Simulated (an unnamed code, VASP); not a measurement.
# Rb in VASP and in the unnamed code

File INCAR:

```
ALGO = Fast
EDIFF = 1E-7
EDIFFG = -0.05
ENCUT = 600
GGA = PS
IBRION = 2
ISIF = 3
ISMEAR = 0
LASPH = True
LCHARG = False
LREAL = False
LWAVE = False
NELM = 100
NSW = 100
PREC = Accurate
SIGMA = 0.1
```

File KPOINTS:

```
k-points
0
Gamma
  4 4 2
```

Contents of POSCAR:

```
Rb
1.0
    5.7400000000      0.0000000000      0.0000000000
    0.0000000000      4.6400000000      0.0000000000
    0.0000000000      0.0000000000     12.3800000000
Rb
4
Direct
    0.0470000000      0.2500000000      0.8930000000
    0.4530000000      0.7500000000      0.3930000000
    0.5470000000      0.2500000000      0.6070000000
    0.9530000000      0.7500000000      0.1070000000
```

Input for the unnamed code:

```yaml
crystal:
  lattice:
    - [5.74, 0.0, 0.0]
    - [0.0, 4.64, 0.0]
    - [0.0, 0.0, 12.38]
  atoms:
    - { symbol: Rb, position: [0.047, 0.25, 0.893] }
    - { symbol: Rb, position: [0.453, 0.75, 0.393] }
    - { symbol: Rb, position: [0.547, 0.25, 0.607] }
    - { symbol: Rb, position: [0.953, 0.75, 0.107] }
basis:
  ecutwfc: 420
kpoints:
  mp_grid: { grid: [4, 4, 2] }
hamiltonian:
  xc: pbesol
scf:
  occupations: { method: gaussian, width: 0.1 }
output:
  forces: true
  stress: true
  eigenvalues: true
relax:
  adjacent_minimum: "off"
  f_tol: 0.05
  max_steps: 80
  cell: { stress_tol: 0.5 }
```

Alike in both runs: task relaxation of cell and atoms; functional PBEsol; k mesh 4 × 4 × 2; occupations gaussian, width 0.1 eV; no spin polarisation.

```csv
,VASP,unnamed code
version,VASP 6.6.1,unnamed code
potentials or method,"VASP PAW PBE potentials, release 64 (Rb_sv)","scalar-relativistic, plane waves, PAW"
plane-wave cutoff (eV),600,420
valence electrons in the cell,36,36
```

|  | VASP | unnamed code | unnamed code less VASP |
| --- | --- | --- | --- |
| gap on the k mesh at the Fermi level, each at its own relaxed structure (eV) | none | none | - |
| relaxed volume (Å³/atom) | 90.34 | 87.99 | -2.355 |
| relaxed length of the cell vector where the two differ most in proportion (Å) | 17.267 | 15.478 | -1.7890 |

VASP's potentials were made for PBE, not for PBEsol. A gap of «none» marks a metal or a gap that the smearing closes. One of these differences is far larger than is usual between the two programs; its cause wasn't traced.

Time and hardware:

- unnamed code: 75 s of wall time on 1 thread of an Arm Neoverse V1, started by `dft run input.yaml --threads 1 --pin off --max-ram 2560MiB --backend cpu --events-out ev --progress --plain --runs-dir out`.

Each time is that of a single run on a host shared with other jobs, which can slow it. The unnamed code's time covers its whole relaxation, of 11 steps. The unnamed code was a development build. These times show the scale of the cost.
